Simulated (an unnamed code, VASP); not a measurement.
## Be3ZnSe4: VASP beside the unnamed code

INCAR

```
SYSTEM = Be3ZnSe4
PREC = Accurate
ENCUT = 600
EDIFF = 1E-6
ISMEAR = 0
SIGMA = 0.02
LREAL = .False.
LASPH = .True.
NELM = 100
ALGO = Normal
ISIF = 3
LWAVE = .False.
LCHARG = .False.
GGA = PE
IBRION = 2
NSW = 100
EDIFFG = -0.01
```

File KPOINTS:

```
Automatic mesh
0
Gamma
  4 4 4
  0 0 0
```

Contents of POSCAR:

```
Be3ZnSe4
1.0
    5.3199647473      0.0000000000      0.0000000000
    0.0000000000      5.3199647473      0.0000000000
    0.0000000000      0.0000000000      5.3199647473
Be Zn Se
3 1 4
Direct
    0.5000000000      0.0000000000      0.0000000000
    0.0000000000      0.0000000000      0.5000000000
    0.0000000000      0.5000000000      0.0000000000
    0.5000000000      0.5000000000      0.5000000000
    0.7627674083      0.2372325917      0.7627674083
    0.7627674083      0.7627674083      0.2372325917
    0.2372325917      0.2372325917      0.2372325917
    0.2372325917      0.7627674083      0.7627674083
```

Input for the unnamed code:

```yaml
crystal:
  lattice:
    - [5.3199647473, 0.0, 0.0]
    - [0.0, 5.3199647473, 0.0]
    - [0.0, 0.0, 5.3199647473]
  atoms:
    - { symbol: Be, position: [0.5, 0.0, 0.0] }
    - { symbol: Be, position: [0.0, 0.0, 0.5] }
    - { symbol: Be, position: [0.0, 0.5, 0.0] }
    - { symbol: Zn, position: [0.5, 0.5, 0.5] }
    - { symbol: Se, position: [0.7627674083, 0.2372325917, 0.7627674083] }
    - { symbol: Se, position: [0.7627674083, 0.7627674083, 0.2372325917] }
    - { symbol: Se, position: [0.2372325917, 0.2372325917, 0.2372325917] }
    - { symbol: Se, position: [0.2372325917, 0.7627674083, 0.7627674083] }
basis:
  ecutwfc: 420
kpoints:
  mp_grid: { grid: [4, 4, 4] }
hamiltonian:
  xc: pbe
scf:
  occupations: { method: gaussian, width: 0.02 }
output:
  forces: true
  stress: true
  eigenvalues: true
relax:
  adjacent_minimum: "off"
  f_tol: 0.01
  max_steps: 80
  cell: { stress_tol: 0.05 }
```

Alike in both runs: task relaxation of cell and atoms; functional PBE; k mesh 4 × 4 × 4; occupations gaussian, width 0.02 eV; no spin polarisation.

```csv
,VASP,unnamed code
version,VASP 6.6.1,unnamed code
potentials or method,"VASP PAW PBE potentials, release 64 (Be, Zn, Se)","scalar-relativistic, plane waves, PAW"
plane-wave cutoff (eV),600,420
valence electrons in the cell,42,82
```

```csv
,VASP,unnamed code,unnamed code less VASP
"gap on the k mesh at the Fermi level, each at its own relaxed structure (eV)",2.75,2.75,+0.002
relaxed volume (Å³/atom),18.88,18.82,-0.063
relaxed length of the cell vector where the two differ most in proportion (Å),5.326,5.320,-0.0059
```

VASP's potentials hold 42 valence electrons a cell and the unnamed code's 82, so a difference there can come from the potentials and not from the codes.

Run times:

- unnamed code: 6.7 s of wall time on 1 thread of an Intel Xeon 6975P-C (Granite Rapids), started by `dft run input.yaml --threads 1 --pin off --max-ram 2560MiB --backend cpu --events-out ev --progress --plain --runs-dir out`.

Each time is that of a single run on a host shared with other jobs, which can slow it. The unnamed code's time covers its whole relaxation, of 2 steps. The unnamed code was a development build.
